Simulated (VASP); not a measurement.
# Mn (Pm-3m) in VASP: a series of runs

The runs below take Mn through single point, with r2SCAN.

Program: VASP 6.6.1. These are calculated values, not measurements. Logs are shortened: lines on timing, memory, paths and dates and some standing lists are left out, and cuts for length are marked.

## 1. The cell of the first run

The structure is cubic, space group Pm-3m (No. 221). Conventional cell: a = 2.289 Å, b = 2.289 Å, c = 2.289 Å, α = 90.00°, β = 90.00°, γ = 90.00°. Within 3.0 Å of Mn (site symmetry m-3m) lie 6 Mn at 2.29 Å.

## 2. Single point, r2SCAN (volume scaled by 1.04)

File POSCAR:

```
Mn
1.0
    2.2893271661      0.0000000000      0.0000000000
    0.0000000000      2.2893271661      0.0000000000
    0.0000000000      0.0000000000      2.2893271661
Mn
1
Direct
    0.0000000000      0.0000000000      0.0000000000
```

File INCAR.step1:

```
PREC = Accurate ; ENCUT = 520
ISMEAR = -1 ; SIGMA = 0.1
LREAL = False ; LASPH = True
NELM = 60 ; NBANDS = 12
GGA = PE ; ALGO = Normal
EDIFF = 1E-4 ; LWAVE = True
LCHARG = False
```

File INCAR.step2:

```
PREC = Accurate ; ENCUT = 520
EDIFF = 1E-6 ; ISMEAR = -1
SIGMA = 0.1 ; LREAL = False
LASPH = True ; NELM = 60
ALGO = Normal ; ISIF = 2
LWAVE = False ; LCHARG = False
METAGGA = R2SCAN ; LMIXTAU = True
NBANDS = 12 ; ISTART = 1
```

File KPOINTS:

```
regular mesh
0
Gamma
  16 16 16
```

Potentials or basis: VASP PAW PBE potentials, release 64 (Mn_pv).

Command:

```console
> cat potpaw_PBE.64/Mn_pv/POTCAR > POTCAR
> cp INCAR.step1 INCAR
> mpirun -np 1 vasp_std > vasp.out
> cp INCAR.step2 INCAR
> mpirun -np 1 vasp_std > vasp.out
```

OUTCAR:

```text
PREC = Accurate
   ENCUT = 520
   EDIFF = 1E-6
   ISMEAR = -1
   LREAL = False
   LASPH = True
   NELM = 60
   ISIF = 2
   METAGGA = R2SCAN
   ISTART = 1

 ion  position               nearest neighbor table
   1  0.000  0.000  0.000-

  LATTYP: Found a simple cubic cell.
 ALAT       =     2.2893271661

  Lattice vectors:

 A1 = (   2.2893271661,   0.0000000000,   0.0000000000)
 A2 = (   0.0000000000,   2.2893271661,   0.0000000000)
 A3 = (   0.0000000000,   0.0000000000,   2.2893271661)

Analysis of symmetry for initial positions (statically):
=====================================================================
 Subroutine PRICEL returns:
 Original cell was already a primitive cell.

 Routine SETGRP: Setting up the symmetry group for a
 simple cubic supercell.

 Subroutine GETGRP returns: Found 48 space group operations
 (whereof 48 operations were pure point group operations)
 out of a pool of 48 trial point group operations.

The static configuration has the point symmetry O_h .

Analysis of symmetry for dynamics (positions and initial velocities):
=====================================================================
 Subroutine PRICEL returns:
 Original cell was already a primitive cell.

 Routine SETGRP: Setting up the symmetry group for a
 simple cubic supercell.

 Subroutine GETGRP returns: Found 48 space group operations
 (whereof 48 operations were pure point group operations)
 out of a pool of 48 trial point group operations.

The dynamic configuration has the point symmetry O_h .

 Subroutine INISYM returns: Found 48 space group operations
 (whereof 48 operations are pure point group operations),
 and found     1 'primitive' translations

----------------------------------------------------------------------------------------

                                     Primitive cell

  volume of cell :      11.9984

  direct lattice vectors                    reciprocal lattice vectors
     2.289327166  0.000000000  0.000000000     0.436809563  0.000000000  0.000000000
     0.000000000  2.289327166  0.000000000     0.000000000  0.436809563  0.000000000
     0.000000000  0.000000000  2.289327166     0.000000000  0.000000000  0.436809563

  length of vectors
     2.289327166  2.289327166  2.289327166     0.436809563  0.436809563  0.436809563

  position of ions in fractional coordinates (direct lattice)
     0.000000000  0.000000000  0.000000000

  ion indices of the primitive-cell ions
   primitive index   ion index
                 1           1

----------------------------------------------------------------------------------------

 KPOINTS: regular mesh

Automatic generation of k-mesh.
 Grid dimensions read from file:
 generate k-points for:   16   16   16

 Generating k-lattice:

  Cartesian coordinates                     Fractional coordinates (reciprocal lattice)
     0.027300598  0.000000000  0.000000000     0.062500000  0.000000000  0.000000000
     0.000000000  0.027300598  0.000000000     0.000000000  0.062500000  0.000000000
     0.000000000  0.000000000  0.027300598     0.000000000  0.000000000  0.062500000

  Length of vectors
     0.027300598  0.027300598  0.027300598

  Shift w.r.t. Gamma in fractional coordinates (k-lattice)
     0.000000000  0.000000000  0.000000000

 Subroutine IBZKPT returns following result:
 ===========================================

 Found    165 irreducible k-points:

 Following reciprocal coordinates:
            Coordinates               Weight
  0.000000  0.000000  0.000000      1.000000
  0.062500  0.000000  0.000000      6.000000
  0.125000  0.000000  0.000000      6.000000
  0.187500  0.000000  0.000000      6.000000
  0.250000  0.000000  0.000000      6.000000
  0.312500  0.000000  0.000000      6.000000
[... 16 lines left out ...]
  0.437500  0.125000  0.000000     24.000000
  0.500000  0.125000  0.000000     12.000000
 [... further k-points ...]
   k-points           NKPTS =    165   k-points in BZ     NKDIM =    165   number of bands    NBANDS=     12
   number of dos      NEDOS =    301   number of ions     NIONS =      1
   total plane-waves  NPLWV =   5832
   dimension x,y,z NGX =    18 NGY =   18 NGZ =   18
   dimension x,y,z NGXF=    36 NGYF=   36 NGZF=   36
   ions per type =               1
   NGX,Y,Z   is equivalent  to a cutoff of  13.07, 13.07, 13.07 a.u.
   NGXF,Y,Z  is equivalent  to a cutoff of  26.14, 26.14, 26.14 a.u.
 SYSTEM =  unknown system
   PREC   = accura    normal or accurate (medium, high low for compatibility)
   ISTART =      1    job   : 0-new  1-cont  2-samecut
   ICHARG =      0    charge: 1-file 2-atom 10-const
   ISPIN  =      1    spin polarized calculation?
   LNONCOLLINEAR =      F non collinear calculations
   LSORBIT =      F    spin-orbit coupling
   LASPH  =      T    aspherical Exc in radial PAW
   ENCUT  =  520.0 eV  38.22 Ry    6.18 a.u.   4.26  4.26  4.26*2*pi/ulx,y,z
   NELM   =     60;   NELMIN=  2; NELMDL=  0     # of ELM steps
   EDIFF  = 0.1E-05   stopping-criterion for ELM
   LREAL  =      F    real-space projection
   EDIFFG = 0.1E-04   stopping-criterion for IOM
   NSW    =      0    number of steps for IOM
   IBRION =     -1    ionic relax: 0-MD 1-quasi-New 2-CG
   NFREE  =      0    steps in history (QN), initial steepest desc. (CG)
   ISIF   =      2    stress and relaxation
   ISYM   =      2    0-nonsym 1-usesym 2-fastsym
   POTIM  = 0.5000    time-step for ionic-motion
   TEBEG  =    0.0;   TEEND  =   0.0 temperature during run
   PSTRESS=    0.0 pullay stress
   NELECT =      13.0000    total number of electrons
   NUPDOWN=      -1.0000    fix difference up-down
   EMIN   =  10.00;   EMAX   =-10.00  energy-range for DOS
   EFERMI =   0.00;   METHOD = LEGACY
   ISMEAR =    -1;   SIGMA  =   0.10  broadening in eV -4-tet -1-fermi 0-gaus
   EFERMI_NEDOS =   21; number of points for ismear=-14 and -15
   IALGO  =     38    algorithm
   IMIX   =      4    mixing-type and parameters
     AMIX     =   0.40;   BMIX     =  1.00
     AMIX_MAG =   1.60;   BMIX_MAG =  1.00
  volume/ion in A,a.u.               =      12.00        80.97
  Fermi-wavevector in a.u.,A,eV,Ry     =   1.681440  3.177461 38.466950  2.827241
  Thomas-Fermi vector in A             =   2.764997
   LORBIT       =      0    0 simple, 1 ext, 2 COOP (PROOUT), +10 PAW based schemes
   METAGGA = R2SCAN    functional components
   LHFCALC =     F    Hartree Fock is set to
   AEXX    =    0.0000 exact exchange contribution
   IVDW    =     0    specifies the selected vdW correction
   LEPSILON=     F    determine dielectric tensor
   LRPA    =     F    only Hartree local field effects (RPA)
 non-spin polarized calculation
  energy-cutoff  :      520.00
  volume of cell :       12.00
 maximum number of plane-waves:       341
 NGX is ok and might be reduce to    18
   NGX =  9   NGY =  9   NGZ =  9

 number of electron      13.0000018 magnetization

 Free energy of the ion-electron system (eV)
  ---------------------------------------------------
  ext. energy  EPLUGINS =         0.00000000
  ---------------------------------------------------
  free energy    TOTEN  =       -13.37962061 eV

  energy without entropy =      -13.32257452  energy(sigma->0) =      -13.35109756

 E-fermi :   9.3534     XC(G=0): -14.4629

 val. band max:        9.3342885764   @ k =   0.3125   0.1250   0.1250
 cond. band min:       9.3559933093   @ k =   0.3125   0.2500   0.2500
 fundamental gap:      0.0217047329
 Fermi energy:         9.3534009702

 k-point     1 :       0.0000    0.0000    0.0000
  band No.  band energies     occupation
      1     -40.2170      2.00000
      2     -40.2170      2.00000
      3     -40.2170      2.00000
      4       0.8586      2.00000
      5       5.3568      2.00000
      6       5.3568      2.00000
      7      11.0872      0.00000
      8      11.0872      0.00000
      9      11.0872      0.00000
     10      30.6003      0.00000
     11      30.6003      0.00000
     12      30.6003      0.00000

 k-point     2 :       0.0625    0.0000    0.0000
  band No.  band energies     occupation
      1     -40.2518      2.00000
      2     -40.2140      2.00000
      3     -40.2140      2.00000
      4       0.9921      2.00000
      5       5.3834      2.00000
      6       5.4448      2.00000
      7      11.0074      0.00000
      8      11.0075      0.00000
      9      11.0933      0.00000
     10      29.1659      0.00000
     11      30.7969      0.00000
     12      30.7969      0.00000

 k-point     3 :       0.1250    0.0000    0.0000
  band No.  band energies     occupation
      1     -40.3506      2.00000
      2     -40.2057      2.00000
      3     -40.2057      2.00000
      4       1.3814      2.00000
      5       5.4600      2.00000
      6       5.7010      2.00000
      7      10.7856      0.00000
      8      10.7856      0.00000
      9      11.1106      0.00000
     10      26.6229      0.00000
     11      31.3698      0.00000
     12      31.3698      0.00000
[... 286 lines left out ...]
 k-point    23 :       0.4375    0.1250    0.0000
  band No.  band energies     occupation
      1     -41.0530      2.00000
      2     -40.2689      2.00000
      3     -40.1319      2.00000
      4       5.5428      2.00000
      5       6.4014      2.00000
      6       7.1101      2.00000
      7       9.3659      0.93749
      8      10.3332      0.00011
      9      10.9848      0.00000
     10      16.5767      0.00000
     11      30.8470      0.00000
     12      35.0440      0.00000

 k-point    24 :       0.5000    0.1250    0.0000
  band No.  band energies     occupation
      1     -41.0855      2.00000
      2     -40.2657      2.00000
      3     -40.1290      2.00000
      4       5.8403      2.00000
      5       6.5268      2.00000
      6       6.8894      2.00000
      7       9.3050      1.23753
      8      10.5690      0.00001
      9      10.9923      0.00000
     10      16.0425      0.00000
     11      31.0639      0.00000
     12      35.6034      0.00000

 [... further k-points ...]

------------------------ aborting loop because EDIFF is reached ----------------------------------------

  FORCE on cell =-STRESS in cart. coord.  units (eV):
  Direction    XX          YY          ZZ          XY          YZ          ZX
  --------------------------------------------------------------------------------------
  -------------------------------------------------------------------------------------
  Total       -0.5835050     -0.5835050     -0.5835050     -0.0000000     -0.0000000      0.0000000
  in kB      -77.9168845    -77.9168845    -77.9168845     -0.0000000     -0.0000000      0.0000000
  external PRESSURE =     -77.9168845 kB  Pullay stress =       0.0000000 kB

 VOLUME and BASIS-vectors are now :
 -----------------------------------------------------------------------------
  energy-cutoff  :      520.00
  volume of cell :       12.00
      direct lattice vectors                 reciprocal lattice vectors
     2.289327166  0.000000000  0.000000000     0.436809563  0.000000000  0.000000000
     0.000000000  2.289327166  0.000000000     0.000000000  0.436809563  0.000000000
     0.000000000  0.000000000  2.289327166     0.000000000  0.000000000  0.436809563

 POSITION                                       TOTAL-FORCE (eV/Angst)
 -----------------------------------------------------------------------------------
      0.00000      0.00000      0.00000         0.000000      0.000000      0.000000
 -----------------------------------------------------------------------------------
    total drift:                               -0.000000      0.000000      0.000000

  FREE ENERGIE OF THE ION-ELECTRON SYSTEM (eV)
  ---------------------------------------------------
  free  energy   TOTEN  =       -13.3796206064 eV

  energy  without entropy=      -13.3225745154  energy(sigma->0) =      -13.35109756
```

Run time: 52 s. Hardware: 1 thread of Intel Xeon Platinum 8259CL at 2.50GHz (Skylake/Cascade Lake), shared host; peak memory 0.13 GiB.

What came out:

- Free energy: -13.3796 eV
- Pressure: -7.8 GPa

Caveat: the PAW data sets were made with another functional, which shifts forces and pressure a little; the run has no spin polarisation. Spin polarisation is off, so any magnetic state and its effect on volume and gap are missing.

## 3. Single point, r2SCAN (volume scaled by 1.08)

File POSCAR:

```
Mn
1.0
    2.3183090676      0.0000000000      0.0000000000
    0.0000000000      2.3183090676      0.0000000000
    0.0000000000      0.0000000000      2.3183090676
Mn
1
Direct
    0.0000000000      0.0000000000      0.0000000000
```

File INCAR.step1:

```
SYSTEM = Mn
ALGO = Normal ; EDIFF = 1E-4
ENCUT = 520 ; GGA = PE
ISMEAR = -1 ; LASPH = .TRUE.
LCHARG = .FALSE. ; LREAL = .FALSE.
LWAVE = .TRUE. ; NBANDS = 12
NELM = 60 ; PREC = Accurate
SIGMA = 0.1
```

File INCAR.step2:

```
SYSTEM = Mn
ALGO = Normal ; EDIFF = 1E-6
ENCUT = 520 ; ISIF = 2
ISMEAR = -1 ; ISTART = 1
LASPH = .TRUE. ; LCHARG = .TRUE.
LELF = .TRUE. ; LMIXTAU = .TRUE.
LREAL = .FALSE. ; LVHAR = .TRUE.
LWAVE = .FALSE. ; METAGGA = R2SCAN
NBANDS = 12 ; NELM = 60
PREC = Accurate ; SIGMA = 0.1
```

File KPOINTS:

```
k-points
0
G
  16 16 16
  0 0 0
```

Potentials or basis: VASP PAW PBE potentials, release 64 (Mn_pv).

Command:

```console
> cat potpaw_PBE.64/Mn_pv/POTCAR > POTCAR
> cp INCAR.step1 INCAR
> mpirun -np 1 vasp_std > vasp.out
> cp INCAR.step2 INCAR
> mpirun -np 1 vasp_std > vasp.out
```

It took 57 s on 1 thread of Intel Xeon Platinum 8259CL at 2.50GHz (Skylake/Cascade Lake), shared host; peak memory 0.13 GiB.

Results (log left out):

| Item | Value |
| --- | --- |
| Free energy | -13.3471 eV |
| Pressure | -14.8 GPa |

Levels at points of the mesh, in eV from the Fermi level:
```tsv
k point	band 4	band 5	band 6	band 7	band 8	band 9
(0.00, 0.00, 0.00)	-8.31	-3.82	-3.82	1.64	1.64	1.64
(0.50, 0.00, 0.00)	-3.81	-3.11	-1.26	-0.09	-0.09	1.80
(0.50, 0.50, 0.00)	-4.81	-2.44	0.28	0.28	2.55	5.96
(0.50, 0.50, 0.50)	-3.26	-3.26	-3.26	2.64	2.64	12.33
```

Caveat: the PAW data sets were made with another functional, which shifts forces and pressure a little; the run has no spin polarisation.

## 4. Single point, r2SCAN (volume scaled by 1.12)

File POSCAR:

```
Mn
1.0
    2.3465839160      0.0000000000      0.0000000000
    0.0000000000      2.3465839160      0.0000000000
    0.0000000000      0.0000000000      2.3465839160
Mn
1
Direct
    0.0000000000      0.0000000000      0.0000000000
```

File INCAR.step1:

```
ALGO = Normal ; EDIFF = 1E-4
ENCUT = 520 ; GGA = PE
ISMEAR = -1 ; LASPH = T
LCHARG = F ; LREAL = F
LWAVE = T ; NBANDS = 12
NELM = 100 ; PREC = Accurate
SIGMA = 0.1
```

File INCAR.step2:

```
ALGO = Normal ; EDIFF = 1E-7
ENCUT = 520 ; ISIF = 2
ISMEAR = -1 ; ISTART = 1
LASPH = T ; LCHARG = F
LMIXTAU = T ; LREAL = F
LWAVE = F ; METAGGA = R2SCAN
NBANDS = 12 ; NELM = 100
PREC = Accurate ; SIGMA = 0.1
```

File KPOINTS:

```
k-points
0
Gamma
  16 16 16
```

Command:

```console
> cat potpaw_PBE.64/Mn_pv/POTCAR > POTCAR
> cp INCAR.step1 INCAR
> mpirun -np 1 vasp_std > vasp.out
> cp INCAR.step2 INCAR
> mpirun -np 1 vasp_std > vasp.out
```

Run time: 56 s. Hardware: 1 thread of Intel Xeon Platinum 8259CL at 2.50GHz (Skylake/Cascade Lake), shared host; peak memory 0.14 GiB.

Results (log left out):

```yaml
Free_energy: -13.2966 eV
Pressure: -20.3 GPa
```

Levels at points of the mesh, in eV from the Fermi level:
```csv
k point,band 2,band 3,band 4,band 5,band 6,band 7,band 8,band 9,band 10,band 11
"(0.00, 0.00, 0.00)",-49.60,-49.60,-8.13,-3.65,-3.65,1.56,1.56,1.56,20.31,20.31
"(0.50, 0.00, 0.00)",-49.54,-49.54,-3.72,-2.98,-1.21,-0.08,-0.08,1.71,6.06,22.53
"(0.50, 0.50, 0.00)",-50.21,-49.48,-4.56,-2.36,0.27,0.27,2.40,5.78,5.78,12.37
"(0.50, 0.50, 0.50)",-50.12,-50.12,-3.08,-3.08,-3.08,2.49,2.49,12.29,13.51,13.51
```

Caveat: the PAW data sets were made with another functional, which shifts forces and pressure a little; the run has no spin polarisation.

(Continued in part 2 of 2.)
